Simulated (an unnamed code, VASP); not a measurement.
# La5Br2Cl2O4 in VASP and in the unnamed code

```
La Br Cl O
1.0
    -4.14308   -4.14308    0.00000
     4.14308   -4.14308    0.00000
     0.00000    0.00000    7.30544
La Br Cl O
5 2 2 4
Direct
  0.48850 0.51751 0.17032
  0.97751 0.47712 0.84885
  0.01785 0.98813 0.17031
  0.52584 0.02550 0.87919
  0.30482 0.80458 0.59769
  0.99917 0.49888 0.38739
  0.52347 0.02310 0.31467
  0.52415 0.40604 0.64315
  0.90630 0.02393 0.64310
  0.24373 0.74338 0.98495
  0.23793 0.26096 0.01275
  0.76368 0.26333 0.04113
  0.76130 0.73756 0.01271
```

Alike in both runs: functional PBE; dispersion D3(BJ); k mesh 2 × 2 × 2; occupations gaussian, width 0.05 eV; collinear spin.

The unnamed code relaxed the structure, and its values are those at the end. VASP's run is a single point on that final structure, the one shown.

```csv
,VASP,unnamed code
version,VASP 6.6.1,unnamed code
potentials or method,"VASP PAW PBE potentials, release 64 (La, Br, Cl, O)","scalar-relativistic, plane waves, PAW"
plane-wave cutoff (eV),520,420
valence electrons in the cell,107,107
```

The unnamed code gave:

* rms of the force components (eV/Å): 0.005
* net moment per atom (μB): 0.06
* size of the moment on the site where the two differ most (μB): 0.14

Q: Estimate VASP's values.

A: rms of the force components (eV/Å): 0.007; net moment per atom (μB): 0.06; size of the moment on the site where the two differ most (μB): 0.23.

Site moments also hang on the region over which each program counts them.

The k mesh is coarse, so the values compare programs but aren't converged. Spin-orbit coupling is off throughout.

How long it took:

- unnamed code: 141 s of wall time on 2 threads of an Intel Xeon Platinum 8488C (Sapphire Rapids), started by `dft run input.yaml --threads 2 --pin off --max-ram 5120MiB --backend cpu --events-out ev --progress --plain --runs-dir out`.

Each run was timed once on a shared host, so it is rough. The unnamed code's time covers its whole relaxation, of 15 steps. The unnamed code was a development build. These times show the scale of the cost.
